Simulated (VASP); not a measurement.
TlSbAs2, 8 atoms in the cell. It takes space group I4_1/amd (No. 141, tetragonal). The conventional cell has a = 6.057 Å, b = 6.057 Å, c = 12.487 Å, α = 90.00°, β = 90.00°, γ = 90.00°. Tl (site symmetry -4m2) has 6 As at 3.03 to 3.24 Å within 4.0 Å. Sb (site symmetry -4m2) has 6 As at 3.00 to 3.03 Å within 4.0 Å. As (site symmetry 2mm) has 3 Sb at 3.00 to 3.03 Å and 3 Tl at 3.03 to 3.24 Å within 4.0 Å. 

| Property | Result |
| --- | --- |
| Program | VASP 6.6.1 |
| Task | relaxation of cell and atoms |
| Functional | PBEsol |
| Potentials or basis | VASP PAW PBE potentials, release 64 (Tl_d, Sb, As) |
| Cutoff | 500 eV |
| k mesh | 6 × 6 × 6 |
| Occupations | fermi-dirac, width 0.03 eV |
| Spin | no spin polarisation |
| Dipole correction | no |
| Further INCAR settings | ALGO = Normal; EDIFF = 1e-07; IBRION = 2; EDIFFG = -0.01; NSW = 100; ISIF = 3 |

Potentials or basis: VASP PAW PBE potentials, release 64 (Tl_d, Sb, As).

The run is started by

```sh
$ cat potpaw_PBE.64/Tl_d/POTCAR potpaw_PBE.64/Sb/POTCAR potpaw_PBE.64/As/POTCAR > POTCAR
$ mpirun -np 1 vasp_std > vasp.out
```

Hardware: 1 thread of Intel Xeon 8259CL (shared host).

Q: Estimate the wall time of this run.

A: It took 53 min on 1 thread of Intel Xeon 8259CL, with other jobs on the host, peak memory 0.6 GiB. Counts: scf iterations 89, k points 30, ion steps 10.
